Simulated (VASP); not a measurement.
TlCl: single point with r2SCAN

Crystal: TlCl.

```
Tl Cl
1.0
     3.90920    0.00000    0.00000
     0.00000    3.90920    0.00000
     0.00000    0.00000    3.90920
Tl Cl
1 1
Direct
  0.00000 0.00000 0.00000
  0.50000 0.50000 0.50000
```

```
Program                : VASP 6.6.1
Task                   : single point
Functional             : r2SCAN
Potentials or basis    : VASP PAW PBE potentials, release 64 (Tl_d, Cl)
Cutoff                 : 550 eV
k mesh                 : 7 × 7 × 7
Occupations            : fermi-dirac, width 0.05 eV
Spin                   : no spin polarisation
Dipole correction      : no
Further INCAR settings : ALGO = Normal; EDIFF = 1e-06; NBANDS = 17
```

```yaml
Pressure: -1.4 GPa
Band_gap_on_the_k_mesh: 3.02 eV
```

Levels at points of the mesh, in eV from the valence-band top:
| k point | band 8 | band 9 | band 10 | band 11 | band 12 | band 13 |
| --- | --- | --- | --- | --- | --- | --- |
| (0.00, 0.00, 0.00) | -1.20 | -1.20 | -1.20 | 8.26 | 8.26 | 8.26 |

Run time: 57 s on 1 thread of Intel(R) Xeon(R) Platinum 8488C (Sapphire Rapids), on a shared host, peak memory 0.18 GiB.

Caveat: the PAW data sets were made with another functional, which shifts forces and pressure a little; spin-orbit coupling is left out, which moves the levels of the heavy elements; an odd mesh through Γ misses points on the zone boundary, where band edges can lie.
